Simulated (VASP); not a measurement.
# SmZn3I2 (R-3m) in VASP: further runs

Runs on SmZn3I2. Level: PBE. Tasks: single point.

Program: VASP 6.6.1. These are calculated values, not measurements. Logs are shortened: lines on timing, memory, paths and dates and some standing lists are left out, and cuts for length are marked.

**1. The cell of the first run**

The structure is trigonal, space group R-3m (No. 166). The conventional cell has a = 5.815 Å, b = 5.815 Å, c = 15.924 Å, α = 90.00°, β = 90.00°, γ = 120.00°. Sm (site symmetry -3m) has 6 Zn at 3.14 Å and 6 I at 3.41 Å within 4.1 Å. Zn (site symmetry 2/m) has 4 Zn at 2.91 Å and 2 Sm at 3.14 Å and 6 I at 3.57 to 3.65 Å within 3.8 Å. I (site symmetry 3m) has 3 Sm at 3.41 Å and 4 I at 3.56 to 4.13 Å and 9 Zn at 3.57 to 3.65 Å within 4.5 Å.

**2. Single point, PBE**

Contents of INCAR:

```
SYSTEM = SmZn3I2
PREC = Accurate
ENCUT = 500
EDIFF = 1E-6
ISMEAR = 0
SIGMA = 0.1
LREAL = .FALSE.
LASPH = .TRUE.
NELM = 200
ALGO = Normal
ISIF = 2
LWAVE = .FALSE.
LCHARG = .FALSE.
GGA = PE
NBANDS = 40
GGA_COMPAT = .FALSE.
LMAXMIX = 6
```

Contents of KPOINTS:

```
Automatic mesh
0
G
  6 6 6
  0 0 0
```

Contents of POSCAR:

```
SmZn3I2
1.0
    2.9075147663      1.6786544330      5.3078484145
   -2.9075147663      1.6786544330      5.3078484145
    0.0000000000     -3.3573088660      5.3078484145
Sm Zn I
1 3 2
Direct
    0.0000000000      0.0000000000      0.0000000000
    0.0000000000      0.5000000000      0.0000000000
    0.5000000000      0.0000000000      0.0000000000
    0.0000000000      0.0000000000      0.5000000000
    0.6297693228      0.6297693228      0.6297693228
    0.3702306772      0.3702306772      0.3702306772
```

Potentials or basis: VASP PAW PBE potentials, release 64 (Sm_3, Zn, I), 4f in core.

On the command line:

```sh
$ cat potpaw_PBE.64/Sm_3/POTCAR potpaw_PBE.64/Zn/POTCAR potpaw_PBE.64/I/POTCAR > POTCAR
$ mpirun -np 1 vasp_std > vasp.out
```

OUTCAR:

```text
SYSTEM = SmZn3I2
   PREC = Accurate
   ENCUT = 500
   EDIFF = 1E-6
   ISMEAR = 0
   LREAL = .FALSE.
   LASPH = .TRUE.
   NELM = 200
   ISIF = 2
   GGA = PE

 ion  position               nearest neighbor table
   1  0.000  0.000  0.000-   2 3.14   3 3.14   2 3.14   3 3.14   4 3.14   4 3.14   5 3.41   6 3.41
                             5 3.41   6 3.41   5 3.41   6 3.41
   2  0.000  0.500  0.000-   3 2.91   3 2.91   4 2.91   4 2.91   1 3.14   1 3.14
   3  0.500  0.000  0.000-   2 2.91   2 2.91   4 2.91   4 2.91   1 3.14   1 3.14
   4  0.000  0.000  0.500-   2 2.91   3 2.91   2 2.91   3 2.91   1 3.14   1 3.14
   5  0.630  0.630  0.630-   1 3.41   1 3.41   1 3.41   6 3.56   6 3.56   6 3.56
   6  0.370  0.370  0.370-   1 3.41   1 3.41   1 3.41   5 3.56   5 3.56   5 3.56

  LATTYP: Found a trigonal (rhomboedric) cell.
 ALAT       =     6.2805077512
 COS(alpha) =     0.5713682455

  Lattice vectors:

 A1 = (   2.9075147663,   1.6786544330,   5.3078484145)
 A2 = (  -2.9075147663,   1.6786544330,   5.3078484145)
 A3 = (   0.0000000000,  -3.3573088660,   5.3078484145)

Analysis of symmetry for initial positions (statically):
=====================================================================
 Subroutine PRICEL returns:
 Original cell was already a primitive cell.

 Routine SETGRP: Setting up the symmetry group for a
 trigonal (rhombohedral) supercell.

 Subroutine GETGRP returns: Found 12 space group operations
 (whereof 12 operations were pure point group operations)
 out of a pool of 12 trial point group operations.

The static configuration has the point symmetry D_3d.

Analysis of symmetry for dynamics (positions and initial velocities):
=====================================================================
 Subroutine PRICEL returns:
 Original cell was already a primitive cell.

 Routine SETGRP: Setting up the symmetry group for a
 trigonal (rhombohedral) supercell.

 Subroutine GETGRP returns: Found 12 space group operations
 (whereof 12 operations were pure point group operations)
 out of a pool of 12 trial point group operations.

The dynamic configuration has the point symmetry D_3d.

 Subroutine INISYM returns: Found 12 space group operations
 (whereof 12 operations are pure point group operations),
 and found     1 'primitive' translations

----------------------------------------------------------------------------------------

                                     Primitive cell

  volume of cell :     155.4365

[... 101 lines left out ...]
   NFREE  =      0    steps in history (QN), initial steepest desc. (CG)
   ISIF   =      2    stress and relaxation
   ISYM   =      2    0-nonsym 1-usesym 2-fastsym
   POTIM  = 0.5000    time-step for ionic-motion
   TEBEG  =    0.0;   TEEND  =   0.0 temperature during run
   PSTRESS=    0.0 pullay stress
   NELECT =      61.0000    total number of electrons
   NUPDOWN=      -1.0000    fix difference up-down
   EMIN   =  10.00;   EMAX   =-10.00  energy-range for DOS
   EFERMI =   0.00;   METHOD = LEGACY
   ISMEAR =     0;   SIGMA  =   0.10  broadening in eV -4-tet -1-fermi 0-gaus
   EFERMI_NEDOS =   21; number of points for ismear=-14 and -15
   IALGO  =     38    algorithm
   IMIX   =      4    mixing-type and parameters
     AMIX     =   0.40;   BMIX     =  1.00
     AMIX_MAG =   1.60;   BMIX_MAG =  1.00
  volume/ion in A,a.u.               =      25.91       174.82
  Fermi-wavevector in a.u.,A,eV,Ry     =   1.198580  2.264988 19.546056  1.436595
  Thomas-Fermi vector in A             =   2.334465
   LORBIT       =      0    0 simple, 1 ext, 2 COOP (PROOUT), +10 PAW based schemes
   GGA     = PE    functional components
   LHFCALC =     F    Hartree Fock is set to
   AEXX    =    0.0000 exact exchange contribution
   IVDW    =     0    specifies the selected vdW correction
   LEPSILON=     F    determine dielectric tensor
   LRPA    =     F    only Hartree local field effects (RPA)
 non-spin polarized calculation
 Gauss-broadening in eV      SIGMA  =   0.10
  energy-cutoff  :      500.00
  volume of cell :      155.44
 maximum number of plane-waves:      3974
 NGX is ok and might be reduce to    48
   NGX = 23   NGY = 23   NGZ = 23

 number of electron      61.0000022 magnetization

 Free energy of the ion-electron system (eV)
  ---------------------------------------------------
  ext. energy  EPLUGINS =         0.00000000
  ---------------------------------------------------
  free energy    TOTEN  =       -12.82188696 eV

  energy without entropy =      -12.80635740  energy(sigma->0) =      -12.81412218

 E-fermi :   4.5055     XC(G=0):  -9.8242

 val. band max:        4.4981130046   @ k =   0.5000   0.3333   0.1667
 cond. band min:       4.5457559831   @ k =  -0.3333   0.3333   0.3333
 fundamental gap:      0.0476429785
 Fermi energy:         4.5054598563

 k-point     1 :       0.0000    0.0000    0.0000
  band No.  band energies     occupation
      1     -37.5301      2.00000
      2     -16.9769      2.00000
      3     -16.9769      2.00000
      4     -16.8534      2.00000
      5      -9.9023      2.00000
      6      -8.5764      2.00000
[... 1021 lines left out ...]
     39       8.6775      0.00000
     40       9.1869      0.00000

 [... further k-points ...]

------------------------ aborting loop because EDIFF is reached ----------------------------------------

  FORCE on cell =-STRESS in cart. coord.  units (eV):
  Direction    XX          YY          ZZ          XY          YZ          ZX
  --------------------------------------------------------------------------------------
  -------------------------------------------------------------------------------------
  Total        0.1865582      0.1865582      0.2772852      0.0000000      0.0000000      0.0000000
  in kB        1.9229679      1.9229679      2.8581448      0.0000000      0.0000000      0.0000000
  external PRESSURE =       2.2346935 kB  Pullay stress =       0.0000000 kB

 VOLUME and BASIS-vectors are now :
 -----------------------------------------------------------------------------
  energy-cutoff  :      500.00
  volume of cell :      155.44
      direct lattice vectors                 reciprocal lattice vectors
     2.907514766  1.678654433  5.307848414     0.171968172  0.099285871  0.062800085
    -2.907514766  1.678654433  5.307848414    -0.171968172  0.099285871  0.062800085
     0.000000000 -3.357308866  5.307848414     0.000000000 -0.198571741  0.062800085

 POSITION                                       TOTAL-FORCE (eV/Angst)
 -----------------------------------------------------------------------------------
      0.00000      0.00000      0.00000        -0.000000      0.000000      0.000000
     -1.45376      0.83933      2.65392         0.000000      0.000000     -0.000000
      1.45376      0.83933      2.65392        -0.000000      0.000000      0.000000
      0.00000     -1.67865      2.65392        -0.000000      0.000000      0.000000
      0.00000      0.00000     10.02816        -0.000000      0.000000     -0.005819
      0.00000      0.00000      5.89538        -0.000000     -0.000000      0.005819
 -----------------------------------------------------------------------------------
    total drift:                               -0.000000     -0.000000      0.000000

  FREE ENERGIE OF THE ION-ELECTRON SYSTEM (eV)
  ---------------------------------------------------
  free  energy   TOTEN  =       -12.8218869596 eV

  energy  without entropy=      -12.8063573981  energy(sigma->0) =      -12.81412218
```

OSZICAR:

```text
N       E                     dE             d eps       ncg     rms          rms(c)
DAV:   1     0.447935931200E+03    0.44794E+03   -0.26158E+04  2560   0.163E+03
DAV:   2     0.280059728935E+02   -0.41993E+03   -0.40512E+03  2592   0.388E+02
DAV:   3    -0.117785416250E+02   -0.39785E+02   -0.38714E+02  3056   0.118E+02
DAV:   4    -0.131432521426E+02   -0.13647E+01   -0.13586E+01  2840   0.198E+01
DAV:   5    -0.131707062407E+02   -0.27454E-01   -0.27446E-01  3232   0.283E+00    0.680E+00
DAV:   6    -0.128493132850E+02    0.32139E+00   -0.13910E+00  3224   0.147E+01    0.429E+00
DAV:   7    -0.128258525728E+02    0.23461E-01   -0.19949E-01  2864   0.362E+00    0.201E+00
DAV:   8    -0.128215752989E+02    0.42773E-02   -0.21622E-02  2952   0.975E-01    0.294E-01
DAV:   9    -0.128218783255E+02   -0.30303E-03   -0.29091E-03  2816   0.411E-01    0.105E-01
DAV:  10    -0.128218813238E+02   -0.29984E-05   -0.30530E-04  2904   0.872E-02    0.365E-02
DAV:  11    -0.128218866083E+02   -0.52844E-05   -0.25681E-05  2848   0.318E-02    0.226E-02
DAV:  12    -0.128218869596E+02   -0.35138E-06   -0.59824E-06  2536   0.114E-02
   1 F= -.12821887E+02 E0= -.12814122E+02  d E =-.155296E-01
```

stdout:

```text
POSCAR found type information on POSCAR SmZnI
 POSCAR found :  3 types and       6 ions
 scaLAPACK will be used
 LDA part: xc-table for (Slater+PW92), standard interpolation
 POSCAR, INCAR and KPOINTS ok, starting setup
 FFT: planning ... GRIDC
 FFT: planning ... GRID_SOFT
 FFT: planning ... GRID
 WAVECAR not read
 entering main loop
```

Wall time 1.8 min (1 thread of Intel Xeon 6975P-C (Granite Rapids), shared host); peak memory 0.41 GiB.

Results:

```
Free energy            : -12.8219 eV
Pressure               : 0.2 GPa
Largest force          : 0.006 eV/Å
Band gap on the k mesh : zero (an odd number of electrons rules out a gap without spin polarisation)
```

Forces on the atoms (eV/Å):
```
Sm   0.000  0.000  0.000
Zn   0.000  0.000  0.000
Zn   0.000  0.000  0.000
Zn   0.000  0.000  0.000
I    0.000  0.000 -0.006
I    0.000  0.000  0.006
```

Levels at points of the mesh, in eV from the Fermi level:
```tsv
k point	band 28	band 29	band 30	band 31	band 32	band 33
(0.00, 0.00, 0.00)	-3.38	-1.77	-1.77	-0.74	1.06	1.06
(0.50, 0.00, 0.00)	-3.25	-2.74	-1.83	0.46	1.30	1.35
(0.50, 0.50, 0.00)	-2.42	-2.22	-0.56	-0.14	-0.08	0.55
(0.50, 0.50, 0.50)	-2.03	-1.97	-0.76	-0.76	-0.48	-0.48
```

Caveat: spin-orbit coupling is left out, which moves the levels of the heavy elements; the 4f electrons are frozen in the core, so they carry no moment and show no levels; the run has no spin polarisation.

**3. Single point, PBE**

This run uses another cell than the first one, of 26.10 Å³/atom.

Contents of INCAR:

```
ALGO     = Normal         # electronic algorithm
EDIFF    = 1E-6           # SCF threshold, eV
ENCUT    = 500            # plane-wave cutoff, eV
GGA      = PE             # functional
GGA_COMPAT= F            
ISIF     = 2              # what is computed and relaxed
ISMEAR   = 0              # smearing method
LASPH    = T              # aspherical terms in the spheres
LCHARG   = F              # write CHGCAR
LMAXMIX  = 6              # l up to which the mixer works
LREAL    = F              # projectors in reciprocal space
LWAVE    = F              # write WAVECAR
NBANDS   = 40             # bands
NELM     = 200            # most SCF steps
PREC     = Accurate       # precision mode
SIGMA    = 0.1            # smearing width, eV
```

Contents of KPOINTS:

```
k-points
0
Gamma
  6 6 6
```

Contents of POSCAR:

```
SmZn3I2
1.0
    2.9283750131      1.6906981021      5.2726665617
   -2.9283750131      1.6906981021      5.2726665617
    0.0000000000     -3.3813962042      5.2726665617
Sm Zn I
1 3 2
Direct
    0.0000000000      0.0000000000      0.0000000000
    0.0000000000      0.5000000000      0.0000000000
    0.5000000000      0.0000000000      0.0000000000
    0.0000000000      0.0000000000      0.5000000000
    0.6342113070      0.6342113070      0.6342113070
    0.3657886930      0.3657886930      0.3657886930
```

Potentials or basis: VASP PAW PBE potentials, release 64 (Sm_3, Zn, I), 4f in core.

On the command line:

```sh
$ cat potpaw_PBE.64/Sm_3/POTCAR potpaw_PBE.64/Zn/POTCAR potpaw_PBE.64/I/POTCAR > POTCAR
$ mpirun -np 1 vasp_std > vasp.out
```

Run time: 1.8 min. Hardware: 1 thread of Intel Xeon 6975P-C (Granite Rapids), shared host; peak memory 0.42 GiB.

The run converged. Its results:

```yaml
Free_energy: -12.8144 eV
Pressure: 0.1 GPa
Largest_force: 0.077 eV/Å
Band_gap_on_the_k_mesh: zero (an odd number of electrons rules out a gap without spin polarisation)
```

Forces on the atoms (eV/Å):
```
Sm   0.000  0.000  0.000
Zn   0.000  0.000  0.000
Zn   0.000  0.000  0.000
Zn   0.000  0.000  0.000
I    0.000  0.000 -0.077
I    0.000  0.000  0.077
```

Stress tensor (GPa, compression positive):
```
-0.10  0.00  0.00
 0.00 -0.10  0.00
 0.00  0.00  0.47
```

Levels at points of the mesh, in eV from the Fermi level:
| k point | band 28 | band 29 | band 30 | band 31 | band 32 | band 33 |
| --- | --- | --- | --- | --- | --- | --- |
| (0.00, 0.00, 0.00) | -3.23 | -1.76 | -1.76 | -0.66 | 0.98 | 0.98 |
| (0.50, 0.00, 0.00) | -3.17 | -2.68 | -1.97 | 0.53 | 1.27 | 1.29 |
| (0.50, 0.50, 0.00) | -2.34 | -2.29 | -0.58 | -0.17 | -0.03 | 0.59 |
| (0.50, 0.50, 0.50) | -1.99 | -1.88 | -0.69 | -0.69 | -0.46 | -0.46 |

Caveat: spin-orbit coupling is left out, which moves the levels of the heavy elements; the 4f electrons are frozen in the core, so they carry no moment and show no levels; the run has no spin polarisation.

The gap in the log of VASP goes by the Fermi energy; the results here count the filled bands.